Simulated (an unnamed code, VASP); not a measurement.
One calculation of TlPtN, two programs

Contents of INCAR:

```
PREC = Accurate
ENCUT = 600
EDIFF = 1E-6
ISMEAR = 0
SIGMA = 0.1
LREAL = False
LASPH = True
NELM = 100
ALGO = Normal
ISIF = 3
LWAVE = False
LCHARG = False
GGA = PE
IBRION = 2
NSW = 80
EDIFFG = -0.001
```

Contents of KPOINTS:

```
Automatic mesh
0
Gamma
  8 8 4
```

POSCAR

```
TlPtN
1.0
    4.1550427445      0.0000000000      0.0000000000
    0.0000000000      4.1550427445      0.0000000000
    0.0000000000      0.0000000000      7.7208488027
Tl Pt N
2 2 2
Direct
    0.0000000000      0.0000000000      0.7961542110
    0.0000000000      0.0000000000      0.2038457890
    0.5000000000      0.5000000000      0.1670136547
    0.5000000000      0.5000000000      0.8329863453
    0.5000000000      0.5000000000      0.4262027475
    0.5000000000      0.5000000000      0.5737972525
```

Input for the unnamed code:

```yaml
crystal:
  lattice:
    - [4.1550427445, 0.0, 0.0]
    - [0.0, 4.1550427445, 0.0]
    - [0.0, 0.0, 7.7208488027]
  atoms:
    - { symbol: Tl, position: [0.0, 0.0, 0.796154211] }
    - { symbol: Tl, position: [0.0, 0.0, 0.203845789] }
    - { symbol: Pt, position: [0.5, 0.5, 0.1670136547] }
    - { symbol: Pt, position: [0.5, 0.5, 0.8329863453] }
    - { symbol: "N", position: [0.5, 0.5, 0.4262027475] }
    - { symbol: "N", position: [0.5, 0.5, 0.5737972525] }
basis:
  ecutwfc: 420
kpoints:
  mp_grid: { grid: [8, 8, 4] }
hamiltonian:
  xc: pbe
scf:
  occupations: { method: gaussian, width: 0.1 }
output:
  forces: true
  stress: true
  eigenvalues: true
relax:
  adjacent_minimum: "off"
  f_tol: 0.001
  max_steps: 60
  cell: { stress_tol: 0.01 }
```

Alike in both runs: task relaxation of cell and atoms; functional PBE; k mesh 8 × 8 × 4; occupations gaussian, width 0.1 eV; no spin polarisation.

|  | VASP | unnamed code |
| --- | --- | --- |
| version | VASP 6.6.1 | unnamed code |
| potentials or method | VASP PAW PBE potentials, release 64 (Tl_d, Pt, N) | scalar-relativistic, plane waves, PAW |
| plane-wave cutoff (eV) | 600 | 420 |
| valence electrons in the cell | 56 | 72 |

```tsv
	VASP	unnamed code	unnamed code less VASP
gap on the k mesh at the Fermi level, each at its own relaxed structure (eV)	none	none	-
relaxed volume (Å³/atom)	22.19	22.21	+0.024
relaxed length of the cell vector where the two differ most in proportion (Å)	7.716	7.720	+0.0044
```

A gap of «none» marks a metal or a gap that the smearing closes. VASP's potentials hold 56 valence electrons a cell and the unnamed code's 72, so a difference there can come from the potentials and not from the codes.

Neither program's run includes spin-orbit coupling. Noted on VASP's run: the standard files for N, O and F lose accuracy on very short bonds.

Time and hardware:

|  | unnamed code | VASP |
| --- | --- | --- |
| wall time | 33 s | not given |
| run on | 3 threads | 1 core |
| processor | Arm Neoverse V1 | Intel Xeon 6975P-C (Granite Rapids) |
| launch command | `dft run input.yaml --threads 3 --pin off --max-ram 7680MiB --backend cpu --events-out ev --progress --plain --runs-dir out` | `mpirun -np 1 vasp_std > vasp.out` |

Each time is that of a single run on a shared host, so it is rough. The unnamed code's time covers its whole relaxation, of 5 steps. The unnamed code was a development build.
